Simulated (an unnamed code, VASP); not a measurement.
**SiC: VASP beside the unnamed code**

The input INCAR:

```
SYSTEM = SiC
PREC     = Accurate       ! precision mode
ENCUT    = 600            ! plane-wave cutoff, eV
EDIFF    = 1E-6           ! SCF threshold, eV
ISMEAR   = 0              ! smearing method
SIGMA    = 0.05           ! smearing width, eV
LREAL    = .FALSE.        ! projectors in reciprocal space
LASPH    = .TRUE.         ! aspherical terms in the spheres
NELM     = 120            ! most SCF steps
ALGO     = Normal         ! electronic algorithm
ISIF     = 2              ! what is computed and relaxed
LWAVE    = .FALSE.        ! write WAVECAR
LCHARG   = .FALSE.        ! write CHGCAR
GGA      = PE             ! functional
NBANDS   = 26             ! bands
GGA_COMPAT= .FALSE.
```

File KPOINTS:

```
regular mesh
0
G
  12 12 4
  0 0 0
```

Contents of POSCAR:

```
SiC
1.0
    3.5581750395      0.0000000000      0.0000000000
   -1.7790875197      2.6795391090      0.0000000000
    0.0000000000      0.0000000000      9.4201288534
Si C
4 4
Direct
    0.6666666667      0.3333333333      0.9378436843
    0.3333333333      0.6666666667      0.4378436843
    0.0000000000      0.0000000000      0.6878989045
    0.0000000000      0.0000000000      0.1878989045
    0.6666666667      0.3333333333      0.7498087506
    0.3333333333      0.6666666667      0.2498087506
    0.0000000000      0.0000000000      0.5004476606
    0.0000000000      0.0000000000      0.0004476606
```

Input for the unnamed code:

```yaml
crystal:
  lattice:
    - [3.5581750395, 0.0, 0.0]
    - [-1.7790875197, 2.679539109, 0.0]
    - [0.0, 0.0, 9.4201288534]
  atoms:
    - { symbol: Si, position: [0.6666666667, 0.3333333333, 0.9378436843] }
    - { symbol: Si, position: [0.3333333333, 0.6666666667, 0.4378436843] }
    - { symbol: Si, position: [0.0, 0.0, 0.6878989045] }
    - { symbol: Si, position: [0.0, 0.0, 0.1878989045] }
    - { symbol: C, position: [0.6666666667, 0.3333333333, 0.7498087506] }
    - { symbol: C, position: [0.3333333333, 0.6666666667, 0.2498087506] }
    - { symbol: C, position: [0.0, 0.0, 0.5004476606] }
    - { symbol: C, position: [0.0, 0.0, 0.0004476606] }
basis:
  ecutwfc: 520.0
kpoints:
  mp_grid: { grid: [12, 12, 4] }
hamiltonian:
  xc: pbe
  pseudopotentials: { kind: paw, paw: { folder: soft_1 } }
scf:
  occupations: { method: gaussian, width: 0.05 }
output:
  forces: true
  stress: true
  eigenvalues: true
```

Change from the starting cell: normal strain along x +0.1500, normal strain along z -0.0700.

Alike in both runs: task single point; functional PBE; k mesh 12 × 12 × 4; occupations gaussian, width 0.05 eV; no spin polarisation.

|  | VASP | unnamed code |
| --- | --- | --- |
| version | VASP 6.6.1 | unnamed code |
| potentials or method | VASP PAW PBE potentials, release 64 (Si, C) | scalar-relativistic, plane waves, PAW |
| plane-wave cutoff (eV) | 600 | 520 |
| valence electrons in the cell | 32 | 32 |

```tsv
	VASP	unnamed code	unnamed code less VASP
gap on the k mesh at the Fermi level (eV)	0.25	0.26	+0.017
least direct gap on the mesh (eV)	1.72	1.73	+0.007
pressure (GPa)	-5.1	-5.0	+0.12
traceless stress, the component that is largest in VASP (GPa)	44.46	44.31	-0.149
rms of the force components (eV/Å)	0.986	0.987	+0.0006
```

Atom by atom the forces differ by 0.002 eV/Å (rms over components).

Time and hardware:

|  | VASP | unnamed code |
| --- | --- | --- |
| wall time | not given | 12 s |
| run on | 1 core | 2 threads |
| processor | virtual AMD Turin | Intel Xeon Platinum 8488C (Sapphire Rapids) |
| launch command | `mpirun -np 1 vasp_std > vasp.out` | `dft run input.yaml --threads 2 --pin off --max-ram 4096MiB --backend cpu --events-out ev --progress --plain --runs-dir out` |

Each run was timed once on a shared host, so it is rough. A time includes anything else that the run computed. The unnamed code was a development build.
